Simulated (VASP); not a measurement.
# K2GeP2: single point with PBE

K2GeP2:

```
CELL_PARAMETERS angstrom
6.54765 0.00000 0.00000
3.27382 -6.94886 0.00000
0.00000 0.00000 -5.74727
ATOMIC_POSITIONS crystal
K 0.78674 0.42652 0.75000
K 0.21326 0.57348 0.25000
K 0.41364 0.17272 0.75000
K 0.58636 0.82728 0.25000
Ge 0.00000 0.00000 0.00000
Ge 0.00000 0.00000 0.50000
P 0.27219 0.79576 0.75000
P 0.72781 0.20424 0.25000
P 0.06795 0.20424 0.25000
P 0.93205 0.79576 0.75000
```

```
Program             : VASP 6.6.1
Task                : single point
Functional          : PBE
Potentials or basis : VASP PAW PBE potentials, release 64 (K_sv, Ge_d, P)
Cutoff              : 500 eV
k mesh              : 3 × 3 × 3
Occupations         : fermi-dirac, width 0.1 eV
Spin                : no spin polarisation
```

The pressure is 7.9 GPa, the largest force is 3.197 eV/Å and the band gap on the k mesh is zero (bands 42 and 43 overlap by 0.02 eV).

Forces in eV/Å, atoms in the order of the input:
```
K    0.000 -0.477  0.000
K    0.000  0.477  0.000
K    0.000 -0.046  0.000
K    0.000  0.046  0.000
Ge   0.000  0.000  0.000
Ge   0.000  0.000  0.000
P    2.129  2.385  0.000
P   -2.129 -2.385  0.000
P    2.129 -2.385  0.000
P   -2.129  2.385  0.000
```

Stress tensor (GPa, compression positive):
```
 4.89  0.00  0.00
 0.00 10.64  0.00
 0.00  0.00  8.24
```

Levels at points of the mesh, in eV from the Fermi level:
```
           k point  band 38  band 39  band 40  band 41  band 42  band 43  band 44  band 45  band 46  band 47
(0.00, 0.00, 0.00)    -2.59    -1.68    -1.11    -1.09    -1.00     0.32     2.37     2.41     2.63     3.02
```

Run time: 2.8 min on 1 thread of Intel Xeon 8481C, with other jobs on the host, peak memory 0.37 GiB.

Caveat: the k points lie up to 0.36 Å⁻¹ apart; semilocal functionals underestimate gaps, and a narrow one can read as zero; forces of over 1 eV/Å act on the atoms, so gaps and moduli don't describe the material at rest.
